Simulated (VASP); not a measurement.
## GaSb: single point with PBE+D3(BJ)

System: GaSb, a slab with vacuum.

```
Ga Sb
1.0
     4.44200    0.00000    0.00000
    -2.22100    3.84688    0.00000
     0.00000    0.00000   28.00000
Ga Sb
1 1
Direct
  0.33333 0.66667 0.50000
  0.66667 0.33333 0.50000
```

- Program: VASP 6.6.1
- Task: single point
- Functional: PBE
- Dispersion: D3(BJ)
- Potentials or basis: VASP PAW PBE potentials, release 64 (Ga_d, Sb)
- Cutoff: 400 eV
- k mesh: 9 × 9 × 1
- Occupations: gaussian, width 0.01 eV
- Spin: no spin polarisation

* Band gap on the k mesh: zero (bands 9 and 10 overlap by 0.74 eV)
* Dispersion energy per atom: -0.135 eV
* Work function of the upper face: 4.93 eV
* Work function of the lower face: 4.93 eV

Levels at points of the mesh, in eV from the Fermi level:
```
           k point  band 6  band 7  band 8  band 9  band 10  band 11  band 12  band 13
(0.00, 0.00, 0.00)  -10.40   -1.89   -0.91   -0.91    -0.74     3.59     3.59     3.74
```

Wall time 2.4 min on 1 thread of Intel Xeon 8481C, with other jobs on the host, peak memory 0.42 GiB.

Caveat: spin-orbit coupling is left out, which moves the levels of the heavy elements.
